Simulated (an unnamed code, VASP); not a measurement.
Si in VASP and in the unnamed code

```xyz
17
Lattice="0.0000 5.4300 5.4300 5.4300 0.0000 5.4300 5.4300 5.4300 0.0000" Properties=species:S:1:pos:R:3 pbc="T T T"
Si   -0.0690    0.0710    0.0712
Si    1.3247    1.3901    1.3971
Si    2.7728    2.6602    0.0893
Si    4.0533    4.0986    1.4005
Si    2.7734    0.0762    2.6608
Si    4.0516    1.3952    4.0953
Si    5.3846    2.6590    2.6601
Si    7.0627    3.8163    3.8241
Si   -0.0041    2.7529    2.7470
Si    1.2697    4.1503    4.1469
Si    2.6685    5.4158    2.7414
Si    4.1591    6.6716    4.2583
Si    2.6711    2.7447    5.4087
Si    4.1591    4.2562    6.6611
Si    5.6553    5.1903    5.1838
Si    6.6083    6.6745    6.6640
Si    8.5393    7.7535    7.7547
```

Alike in both runs: functional LDA; k mesh 2 × 2 × 2; occupations fermi-dirac, width 0.05 eV; no spin polarisation.

The unnamed code relaxed the structure, and its values are those at the end. VASP's run is a single point on that final structure, the one shown.

```csv
,VASP,unnamed code
version,VASP 6.6.1,unnamed code
potentials or method,"VASP PAW LDA potentials, release 64 (Si)","scalar-relativistic, plane waves, PAW"
plane-wave cutoff (eV),520,420
valence electrons in the cell,68,68
```

```tsv
	VASP	unnamed code	unnamed code less VASP
rms of the force components (eV/Å)	0.022	0.022	-0.0001
```

The unnamed code warns that its potentials were made for another functional, while VASP's fit it. LDA's correlation is that of Perdew and Zunger in VASP and of Perdew and Wang (1992) in the unnamed code.

The k mesh is coarse, so the values compare programs but aren't converged.

Cost of the runs:

|  | VASP | unnamed code |
| --- | --- | --- |
| wall time | not given | 61 s |
| run on | 1 core | 1 thread |
| processor | AMD EPYC 9R45 (Zen 5) | Intel Xeon Platinum 8259CL (Skylake/Cascade Lake) |
| launch command | `mpirun -np 1 vasp_std > vasp.out` | `dft run input.yaml --threads 1 --pin off --max-ram 3072MiB --backend cpu --events-out ev --progress --plain --runs-dir out` |

Each time is that of a single run on a host shared with other jobs, which can slow it. The unnamed code's time covers its whole relaxation, of 12 steps. The unnamed code was a development build.
